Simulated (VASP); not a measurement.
# B2O (P-3m1) in VASP: relaxation of the atoms with PBE

Aim: the relaxation of the atoms of B2O with PBE.

Program: VASP 6.6.1. These are calculated values, not measurements. Logs are shortened: lines on timing, memory, paths and dates and some standing lists are left out, and cuts for length are marked.

## 1. The cell of the first run

The structure is trigonal, space group P-3m1 (No. 164). The conventional cell has a = 2.879 Å, b = 2.879 Å, c = 7.052 Å, α = 90.00°, β = 90.00°, γ = 120.00°. B (site symmetry 3m) has 1 B at 1.69 Å and 3 O at 1.74 Å within 2.3 Å. B (site symmetry 3m) has 3 B at 1.69 Å and 1 O at 2.00 Å within 2.3 Å. O (site symmetry 3m) has 4 B at 1.74 to 2.00 Å within 2.3 Å.

## 2. Relaxation of the atoms, PBE

File INCAR:

```
PREC = Accurate
ENCUT = 520
EDIFF = 1E-6
ISMEAR = -1
SIGMA = 0.05
LREAL = F
LASPH = T
NELM = 60
ALGO = Normal
ISIF = 2
LWAVE = F
LCHARG = F
GGA = PE
IBRION = 2
NSW = 80
EDIFFG = -0.02
```

File KPOINTS:

```
Automatic mesh
0
Gamma
  13 13 5
```

File POSCAR:

```
B2O
1.0
    2.8790000000      0.0000000000      0.0000000000
   -1.4395000000      2.4932871375      0.0000000000
    0.0000000000      0.0000000000      7.0520000000
B O
4 2
Direct
    0.0000000000      0.0000000000      0.3800000000
    0.0000000000      0.0000000000      0.6200000000
    0.6666666667      0.3333333333      0.0230000000
    0.3333333333      0.6666666667      0.9770000000
    0.6666666667      0.3333333333      0.3060000000
    0.3333333333      0.6666666667      0.6940000000
```

Potentials or basis: VASP PAW PBE potentials, release 64 (B, O).

Command:

```
> cat potpaw_PBE.64/B/POTCAR potpaw_PBE.64/O/POTCAR > POTCAR
> mpirun -np 1 vasp_std > vasp.out
```

OUTCAR:

```text
PREC = Accurate
   ENCUT = 520
   EDIFF = 1E-6
   ISMEAR = -1
   LREAL = F
   LASPH = T
   NELM = 60
   ISIF = 2
   GGA = PE
   IBRION = 2
   NSW = 80
   EDIFFG = -0.02

 ion  position               nearest neighbor table
   1  0.000  0.000  0.380-   2 1.69   5 1.74   5 1.74   5 1.74
   2  0.000  0.000  0.620-   1 1.69   6 1.74   6 1.74   6 1.74
   3  0.667  0.333  0.023-   4 1.69   4 1.69   4 1.69   5 2.00
   4  0.333  0.667  0.977-   3 1.69   3 1.69   3 1.69   6 2.00
   5  0.667  0.333  0.306-   1 1.74   1 1.74   1 1.74   3 2.00
   6  0.333  0.667  0.694-   2 1.74   2 1.74   2 1.74   4 2.00

  LATTYP: Found a hexagonal cell.
 ALAT       =     2.8790000000
 C/A-ratio  =     2.4494616186

  Lattice vectors:

 A1 = (   2.8790000000,   0.0000000000,   0.0000000000)
 A2 = (  -1.4395000000,   2.4932871375,   0.0000000000)
 A3 = (   0.0000000000,   0.0000000000,   7.0520000000)

Analysis of symmetry for initial positions (statically):
=====================================================================
 Subroutine PRICEL returns:
 Original cell was already a primitive cell.

 Routine SETGRP: Setting up the symmetry group for a
 hexagonal supercell.

 Subroutine GETGRP returns: Found 12 space group operations
 (whereof 12 operations were pure point group operations)
 out of a pool of 24 trial point group operations.

The static configuration has the point symmetry D_3d.

Analysis of symmetry for dynamics (positions and initial velocities):
=====================================================================
 Subroutine PRICEL returns:
 Original cell was already a primitive cell.

 Routine SETGRP: Setting up the symmetry group for a
 hexagonal supercell.

 Subroutine GETGRP returns: Found 12 space group operations
 (whereof 12 operations were pure point group operations)
 out of a pool of 24 trial point group operations.

The dynamic configuration has the point symmetry D_3d.

 Subroutine INISYM returns: Found 12 space group operations
 (whereof 12 operations are pure point group operations),
 and found     1 'primitive' translations

----------------------------------------------------------------------------------------

                                     Primitive cell

  volume of cell :      50.6205

  direct lattice vectors                    reciprocal lattice vectors
     2.879000000  0.000000000  0.000000000     0.347342827  0.200538475  0.000000000
    -1.439500000  2.493287137  0.000000000     0.000000000  0.401076950  0.000000000
     0.000000000  0.000000000  7.052000000     0.000000000  0.000000000  0.141803744

  length of vectors
     2.879000000  2.879000000  7.052000000     0.401076950  0.401076950  0.141803744

  position of ions in fractional coordinates (direct lattice)
     0.000000000  0.000000000  0.380000000
     0.000000000  0.000000000  0.620000000
     0.666666667  0.333333333  0.023000000
     0.333333333  0.666666667  0.977000000
     0.666666667  0.333333333  0.306000000
     0.333333333  0.666666667  0.694000000

  ion indices of the primitive-cell ions
   primitive index   ion index
                 1           1
                 2           2
                 3           3
                 4           4
                 5           5
                 6           6

----------------------------------------------------------------------------------------

 KPOINTS: Automatic mesh

Automatic generation of k-mesh.
 Grid dimensions read from file:
 generate k-points for:   13   13    5

 Generating k-lattice:

  Cartesian coordinates                     Fractional coordinates (reciprocal lattice)
     0.026718679  0.015426037  0.000000000     0.076923077 -0.000000000  0.000000000
     0.000000000  0.030852073  0.000000000     0.000000000  0.076923077  0.000000000
     0.000000000  0.000000000  0.028360749     0.000000000  0.000000000  0.200000000

  Length of vectors
     0.030852073  0.030852073  0.028360749

  Shift w.r.t. Gamma in fractional coordinates (k-lattice)
     0.000000000  0.000000000  0.000000000

 Subroutine IBZKPT returns following result:
 ===========================================

 Found     91 irreducible k-points:

 Following reciprocal coordinates:
            Coordinates               Weight
  0.000000  0.000000  0.000000      1.000000
  0.076923 -0.000000  0.000000      6.000000
  0.153846  0.000000  0.000000      6.000000
  0.230769  0.000000  0.000000      6.000000
  0.307692  0.000000  0.000000      6.000000
  0.384615  0.000000  0.000000      6.000000
[... 16 lines left out ...]
  0.076923 -0.000000  0.200000      6.000000
  0.000000  0.076923  0.200000      6.000000
 [... further k-points ...]
   k-points           NKPTS =     91   k-points in BZ     NKDIM =     91   number of bands    NBANDS=     16
   number of dos      NEDOS =    301   number of ions     NIONS =      6
   total plane-waves  NPLWV =  31104
   dimension x,y,z NGX =    24 NGY =   24 NGZ =   54
   dimension x,y,z NGXF=    48 NGYF=   48 NGZF=  108
   ions per type =               4   2
   NGX,Y,Z   is equivalent  to a cutoff of  13.86, 13.86, 12.73 a.u.
   NGXF,Y,Z  is equivalent  to a cutoff of  27.72, 27.72, 25.46 a.u.
 SYSTEM =  unknown system
   PREC   = accura    normal or accurate (medium, high low for compatibility)
   ISTART =      0    job   : 0-new  1-cont  2-samecut
   ICHARG =      2    charge: 1-file 2-atom 10-const
   ISPIN  =      1    spin polarized calculation?
   LNONCOLLINEAR =      F non collinear calculations
   LSORBIT =      F    spin-orbit coupling
   LASPH  =      T    aspherical Exc in radial PAW
   ENCUT  =  520.0 eV  38.22 Ry    6.18 a.u.   5.35  5.35 13.11*2*pi/ulx,y,z
   NELM   =     60;   NELMIN=  2; NELMDL= -5     # of ELM steps
   EDIFF  = 0.1E-05   stopping-criterion for ELM
   LREAL  =      F    real-space projection
   EDIFFG = -.2E-01   stopping-criterion for IOM
   NSW    =     80    number of steps for IOM
   IBRION =      2    ionic relax: 0-MD 1-quasi-New 2-CG
   NFREE  =      1    steps in history (QN), initial steepest desc. (CG)
   ISIF   =      2    stress and relaxation
   ISYM   =      2    0-nonsym 1-usesym 2-fastsym
   POTIM  = 0.5000    time-step for ionic-motion
   TEBEG  =    0.0;   TEEND  =   0.0 temperature during run
   PSTRESS=    0.0 pullay stress
   NELECT =      24.0000    total number of electrons
   NUPDOWN=      -1.0000    fix difference up-down
   EMIN   =  10.00;   EMAX   =-10.00  energy-range for DOS
   EFERMI =   0.00;   METHOD = LEGACY
   ISMEAR =    -1;   SIGMA  =   0.05  broadening in eV -4-tet -1-fermi 0-gaus
   EFERMI_NEDOS =   21; number of points for ismear=-14 and -15
   IALGO  =     38    algorithm
   IMIX   =      4    mixing-type and parameters
     AMIX     =   0.40;   BMIX     =  1.00
     AMIX_MAG =   1.60;   BMIX_MAG =  1.00
  volume/ion in A,a.u.               =       8.44        56.93
  Fermi-wavevector in a.u.,A,eV,Ry     =   1.276546  2.412322 22.171644  1.629570
  Thomas-Fermi vector in A             =   2.409196
   LORBIT       =      0    0 simple, 1 ext, 2 COOP (PROOUT), +10 PAW based schemes
   GGA     = PE    functional components
   LHFCALC =     F    Hartree Fock is set to
   AEXX    =    0.0000 exact exchange contribution
   IVDW    =     0    specifies the selected vdW correction
   LEPSILON=     F    determine dielectric tensor
   LRPA    =     F    only Hartree local field effects (RPA)
 conjugate gradient relaxation of ions
 non-spin polarized calculation
  energy-cutoff  :      520.00
  volume of cell :       50.62
 maximum number of plane-waves:      1394
 NGX is ok and might be reduce to    24

--------------------------------------- Ionic step        1  -------------------------------------------

 number of electron      23.9999996 magnetization

 Free energy of the ion-electron system (eV)
  ---------------------------------------------------
  ext. energy  EPLUGINS =         0.00000000
  ---------------------------------------------------
  free energy    TOTEN  =       -37.64729704 eV

  energy without entropy =      -37.63225766  energy(sigma->0) =      -37.63977735

------------------------ aborting loop because EDIFF is reached ----------------------------------------

  FORCE on cell =-STRESS in cart. coord.  units (eV):
  Direction    XX          YY          ZZ          XY          YZ          ZX
  --------------------------------------------------------------------------------------
  -------------------------------------------------------------------------------------
  Total       -8.9874770     -8.9874770     -0.0109261      0.0000000     -0.0000000      0.0000000
  in kB     -284.4605925   -284.4605925     -0.3458194      0.0000000     -0.0000000      0.0000000
  external PRESSURE =    -189.7556681 kB  Pullay stress =       0.0000000 kB
[... 305 lines left out ...]
  energy  without entropy=      -37.6390606841  energy(sigma->0) =      -37.64500417

--------------------------------------- Ionic step        9  -------------------------------------------

 number of electron      23.9999998 magnetization

 Free energy of the ion-electron system (eV)
  ---------------------------------------------------
  ext. energy  EPLUGINS =         0.00000000
  ---------------------------------------------------
  free energy    TOTEN  =       -37.65148583 eV

  energy without entropy =      -37.63815578  energy(sigma->0) =      -37.64482081

 E-fermi :   6.1673     XC(G=0): -11.0768

 val. band max:        6.1623515256   @ k =   0.2308   0.0000   0.0000
 cond. band min:       6.1739740603   @ k =   0.4615   0.0769   0.4000
 fundamental gap:      0.0116225347
 Fermi energy:         6.1672712274

 k-point     1 :       0.0000    0.0000    0.0000
  band No.  band energies     occupation
      1     -17.3046      2.00000
      2     -16.8471      2.00000
      3      -6.4503      2.00000
      4      -3.5509      2.00000
      5      -2.1496      2.00000
      6      -0.7375      2.00000
[... 8 lines left out ...]
     15       7.8155      0.00000
     16       8.6752      0.00000
[... 420 lines left out ...]
  band No.  band energies     occupation
      1     -17.2405      2.00000
      2     -16.8050      2.00000
      3      -6.1941      2.00000
      4      -4.1582      2.00000
      5      -1.5459      2.00000
      6      -1.0327      2.00000
[... 8 lines left out ...]
     15       7.8226      0.00000
     16       8.7101      0.00000

 [... further k-points ...]

------------------------ aborting loop because EDIFF is reached ----------------------------------------

  FORCE on cell =-STRESS in cart. coord.  units (eV):
  Direction    XX          YY          ZZ          XY          YZ          ZX
  --------------------------------------------------------------------------------------
  -------------------------------------------------------------------------------------
  Total       -9.0111017     -9.0111017     -1.1943576     -0.0000000      0.0000000      0.0000000
  in kB     -285.2083334   -285.2083334    -37.8023425     -0.0000000      0.0000000      0.0000000
  external PRESSURE =    -202.7396698 kB  Pullay stress =       0.0000000 kB
[... 21 lines left out ...]
  FREE ENERGIE OF THE ION-ELECTRON SYSTEM (eV)
  ---------------------------------------------------
  free  energy   TOTEN  =       -37.6514858315 eV

  energy  without entropy=      -37.6381557843  energy(sigma->0) =      -37.64482081

 reached required accuracy - stopping structural energy minimisation
```

Wall time 4.1 min (1 thread of Intel Xeon 8481C, shared host); peak memory 0.21 GiB.

Results:

```yaml
Free_energy: -37.6515 eV
Energy_gained_by_relaxing: 0.7 meV/atom
Ionic_steps: 9
Pressure_after_relaxing: -20.3 GPa
Largest_force_after_relaxing: 0.018 eV/Å
Band_gap_on_the_k_mesh: zero (bands 12 and 13 overlap by 1.11 eV)
```

Forces in eV/Å, atoms in the order of the input:
```
B    0.000  0.000  0.018
B    0.000  0.000 -0.018
B    0.000  0.000 -0.008
B    0.000  0.000  0.008
O    0.000  0.000 -0.016
O    0.000  0.000  0.016
```

Stress tensor (GPa, compression positive):
```
-28.52   0.00   0.00
  0.00 -28.52   0.00
  0.00   0.00  -3.78
```

Step by step:
```csv
step,energy change (eV),largest force (eV/Å),pressure (GPa)
1,0.0000,0.1553,-18.98
2,-0.0013,0.1396,-18.89
3,-0.0014,0.1031,-18.91
4,-0.0022,0.0579,-19.09
5,-0.0023,0.0755,-19.18
6,-0.0029,0.0605,-19.37
7,-0.0039,0.0230,-19.87
8,-0.0037,0.0653,-20.93
9,-0.0042,0.0182,-20.27
```

Final structure:
```
B O
1.0
     2.87900    0.00000    0.00000
    -1.43950    2.49329    0.00000
     0.00000    0.00000    7.05200
B O
4 2
Direct
  0.00000 0.00000 0.37945
  0.00000 0.00000 0.62055
  0.66667 0.33333 0.02532
  0.33333 0.66667 0.97468
  0.66667 0.33333 0.30121
  0.33333 0.66667 0.69879
```
